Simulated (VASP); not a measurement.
Input of a VASP 6.6.1 run:

The input INCAR:

```
SYSTEM = Yb
ALGO = Normal ; EDIFF = 1E-8
ENCUT = 520 ; GGA = PE
ISIF = 2 ; ISMEAR = -1
LASPH = .True. ; LCHARG = .False.
LEFG = .True. ; LREAL = .False.
LWAVE = .False. ; NBANDS = 18
NELM = 80 ; PREC = Accurate
SIGMA = 0.05
```

File KPOINTS:

```
k-points
0
Gamma
  13 13 13
  0 0 0
```

The input POSCAR:

```
Yb
1.0
    0.0000000000      2.5584252375      2.5584252375
    2.5584252375      0.0000000000      2.5584252375
    2.5584252375      2.5584252375      0.0000000000
Yb
1
Direct
    0.0000000000      0.0000000000      0.0000000000
```

Potentials or basis: VASP PAW PBE potentials, release 64 (Yb).

Command:

```bash
$ cat potpaw_PBE.64/Yb/POTCAR > POTCAR
$ mpirun -np 1 vasp_std > vasp.out
```

Question: Predict the band gap on the k mesh.

Answer: 0.03 eV, indirect (least direct gap 0.17 eV).

Question: Predict the pressure.

Answer: 1.1 GPa.

Caveat: without QUAD_EFG the Cq values of the log hold for a quadrupole moment of 1 mb, not for the nuclei; spin-orbit coupling is left out, which moves the levels of the heavy elements. Spin polarisation is off, so any magnetic state and its effect on volume and gap are missing.

Run time: the VASP run behind this took 2.6 min on one MPI rank of Intel Xeon Platinum 8259CL (Skylake/Cascade Lake). The host was shared with other jobs.
